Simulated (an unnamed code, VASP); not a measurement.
**One calculation of ZnSe, two programs**

File INCAR:

```
PREC = Accurate
ENCUT = 520
EDIFF = 1E-6
ISMEAR = 0
SIGMA = 0.05
LREAL = F
LASPH = T
NELM = 60
ALGO = Normal
ISIF = 2
LWAVE = F
LCHARG = F
NBANDS = 16
```

KPOINTS

```
Automatic mesh
0
Gamma
  10 10 10
```

The input POSCAR:

```
ZnSe
1.0
    0.0000000000      2.9737239425      2.7987990047
    2.7987990047      0.0000000000      2.7987990047
    2.7987990047      2.9737239425      0.0000000000
Zn Se
1 1
Direct
    0.0000000000      0.0000000000      0.0000000000
    0.7500000000      0.7500000000      0.7500000000
```

Input for the unnamed code:

```yaml
crystal:
  lattice:
    - [0.0, 2.9737239425, 2.7987990047]
    - [2.7987990047, 0.0, 2.7987990047]
    - [2.7987990047, 2.9737239425, 0.0]
  atoms:
    - { symbol: Zn, position: [0.0, 0.0, 0.0] }
    - { symbol: Se, position: [0.75, 0.75, 0.75] }
basis:
  ecutwfc: 520.0
kpoints:
  mp_grid: { grid: [10, 10, 10] }
hamiltonian:
  xc: lda
  pseudopotentials: { kind: paw, paw: { folder: soft_1 } }
scf:
  occupations: { method: gaussian, width: 0.05 }
output:
  forces: true
  stress: true
  eigenvalues: true
```

Alike in both runs: task single point; functional LDA; k mesh 10 × 10 × 10; occupations gaussian, width 0.05 eV; no spin polarisation.

|  | VASP | unnamed code |
| --- | --- | --- |
| version | VASP 6.6.1 | unnamed code |
| potentials or method | VASP PAW LDA potentials, release 64 (Zn, Se), cutoff 520 eV | scalar-relativistic, plane waves, PAW |
| valence electrons in the cell | 18 | 28 |

The unnamed code gave:

* gap on the k mesh at the Fermi level (eV): 0.84
* least direct gap on the mesh (eV): 0.84
* pressure (GPa): -4.7
* traceless stress, the component that is largest in VASP (GPa): -1.78

Question: Which values does VASP return?

Answer: gap on the k mesh at the Fermi level (eV): 0.88; least direct gap on the mesh (eV): 0.88; pressure (GPa): -4.4; traceless stress, the component that is largest in VASP (GPa): -1.77.

LDA's correlation is that of Perdew and Zunger in VASP and of Perdew and Wang (1992) in the unnamed code. VASP's potentials hold 18 valence electrons a cell and the unnamed code's 28, so a difference there can come from the potentials and not from the codes.

Cost of the runs:

- unnamed code: 6.4 s of wall time on 1 thread of an Intel Xeon 6975P-C (Granite Rapids), started by `dft run input.yaml --threads 1 --pin off --max-ram 2048MiB --backend cpu --events-out ev --progress --plain --runs-dir out`.

Each time is that of a single run on a host shared with other jobs, which can slow it. A time includes anything else that the run computed. The unnamed code was a development build. These times show the scale of the cost.
